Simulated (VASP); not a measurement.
Mn2ZnAs2:

```
Mn Zn As
1.0
     4.09900    0.00000    0.00000
    -2.04950    3.54984    0.00000
     0.00000    0.00000    6.57200
Mn Zn As
2 1 2
Direct
  0.33333 0.66667 0.36944
  0.66667 0.33333 0.63056
  0.00000 0.00000 0.00000
  0.33333 0.66667 0.76793
  0.66667 0.33333 0.23207
```

Base run:

```yaml
Program: VASP 6.6.1
Functional: PBE
Potentials_or_basis: VASP PAW PBE potentials, release 64 (Mn_pv, Zn, As)
Cutoff: 520 eV
k_mesh: 8 × 8 × 5
Occupations: fermi-dirac, width 0.05 eV
Spin: no spin polarisation
```

Its results: band gap on the k mesh zero (bands 24 and 25 overlap by 0.18 eV); pressure -15.9 GPa; largest force 1.966 eV/Å.

Task: The run is repeated on the same cell with these changes: functional from PBE to r2SCAN. What comes out?

Result: Band gap on the k mesh zero (bands 24 and 25 overlap by 0.13 eV); pressure -18.8 GPa; largest force 2.265 eV/Å.

Caveats: the cell stands under tension; the run has no spin polarisation; forces of over 1 eV/Å act on the atoms, so gaps and moduli don't describe the material at rest (at least some runs); the PAW data sets were made with another functional, which shifts forces and pressure a little (at least some runs).

Wall time of the runs with 5 atoms in the input: PBE single point, 54 s; r2SCAN single point, 3.8 min. They ran on one MPI rank of AMD EPYC 9R45 (Zen 5). Launch command: `mpirun -np 1 vasp_std > vasp.out`. Each time covers all that its run computed. The hosts were shared, so the times are rough.
